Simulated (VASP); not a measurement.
A run of VASP 6.6.1:

POSCAR

```
ZrS2
1.0
    3.6743990850      0.0000000000      0.0000000000
   -1.8371995425      3.1821229513      0.0000000000
    0.0000000000      0.0000000000      5.9739933996
Zr S
1 2
Direct
    0.0000000000      0.0000000000      0.0000000000
    0.3333333333      0.6666666667      0.2419409647
    0.6666666667      0.3333333333      0.7580590353
```

Contents of INCAR.step1:

```
SYSTEM = ZrS2
  ALGO = Normal
  EDIFF = 1E-5
  ENCUT = 550
  GGA = PE
  GGA_COMPAT = .FALSE.
  ISMEAR = -1
  LASPH = .TRUE.
  LCHARG = .FALSE.
  LMAXMIX = 4
  LREAL = .FALSE.
  LSORBIT = .TRUE.
  LWAVE = .TRUE.
  MAGMOM = 0 0 0 0 0 0 0 0 0
  NBANDS = 37
  NELM = 200
  PREC = Accurate
  SIGMA = 0.02
```

INCAR.step2

```
SYSTEM = ZrS2
  ALGO = Normal
  EDIFF = 1E-6
  ENCUT = 550
  GGA_COMPAT = .FALSE.
  ISIF = 2
  ISMEAR = -1
  ISTART = 1
  LASPH = .TRUE.
  LCHARG = .FALSE.
  LMAXMIX = 4
  LMIXTAU = .TRUE.
  LORBIT = 11
  LORBMOM = .TRUE.
  LREAL = .FALSE.
  LSORBIT = .TRUE.
  LWAVE = .FALSE.
  MAGMOM = 0 0 0 0 0 0 0 0 0
  METAGGA = R2SCAN
  NBANDS = 37
  NELM = 200
  PREC = Accurate
  SIGMA = 0.02
```

File KPOINTS:

```
k-points
0
G
  12 12 4
  0 0 0
```

Potentials or basis: VASP PAW PBE potentials, release 64 (Zr_sv, S).

The run is started by

```bash
$ cat potpaw_PBE.64/Zr_sv/POTCAR potpaw_PBE.64/S/POTCAR > POTCAR
$ cp INCAR.step1 INCAR
$ mpirun -np 1 vasp_ncl > vasp.out
$ cp INCAR.step2 INCAR
$ mpirun -np 1 vasp_ncl > vasp.out
```

Hardware: 1 thread of Oxide Virtual Turin-like Processor, on a shared host.

Question: How long does it take, and how much memory?

Answer: It took 24 min on 1 thread of Oxide Virtual Turin-like Processor, with other jobs on the host, peak memory 0.55 GiB. Counts: k points 69.
